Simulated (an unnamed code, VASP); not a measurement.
# Two plane-wave programs on GaN

```
Ga N
1.0
     4.50700    0.00000    0.00000
     0.00000   -4.50700    0.00000
     0.00000    0.00000   -4.50700
Ga N
4 4
Direct
  0.00000 0.50000 0.43344
  0.50000 0.00000 0.50000
  0.50000 0.50000 0.00000
  0.00000 0.00000 0.00000
  0.75000 0.75000 0.75000
  0.25000 0.25000 0.75000
  0.25000 0.75000 0.25000
  0.75000 0.25000 0.25000
```

Alike in both runs: task single point; functional LDA; k mesh 6 × 6 × 6; occupations gaussian, width 0.05 eV; no spin polarisation.

|  | VASP | unnamed code |
| --- | --- | --- |
| version | VASP 6.6.1 | unnamed code |
| potentials or method | VASP PAW LDA potentials, release 64 (Ga_d, N), cutoff 520 eV | scalar-relativistic, plane waves, PAW |
| valence electrons in the cell | 72 | 72 |

|  | VASP | unnamed code | unnamed code less VASP |
| --- | --- | --- | --- |
| gap on the k mesh at the Fermi level (eV) | 1.41 | 1.41 | -0.008 |
| least direct gap on the mesh (eV) | 1.41 | 1.41 | -0.008 |
| pressure (GPa) | -2.8 | -3.8 | -1.01 |
| traceless stress, the component that is largest in VASP (GPa) | -4.33 | -4.14 | +0.196 |
| rms of the force components (eV/Å) | 1.223 | 1.202 | -0.0216 |

LDA's correlation is that of Perdew and Zunger in VASP and of Perdew and Wang (1992) in the unnamed code. Atom by atom the forces differ by 0.023 eV/Å (rms over components).

Time and hardware:

|  | VASP | unnamed code |
| --- | --- | --- |
| wall time | not given | 2.9 s |
| run on | 1 core | 2 threads |
| processor | Intel Xeon Platinum 8488C (Sapphire Rapids) | AMD EPYC 9R45 (Zen 5) |
| launch command | `mpirun -np 1 vasp_std > vasp.out` | `dft run input.yaml --threads 2 --pin off --max-ram 5120MiB --backend cpu --events-out ev --progress --plain --runs-dir out` |

Each time is that of a single run on a shared host, so it is rough. A run may also have computed things that aren't shown. The unnamed code was a development build.
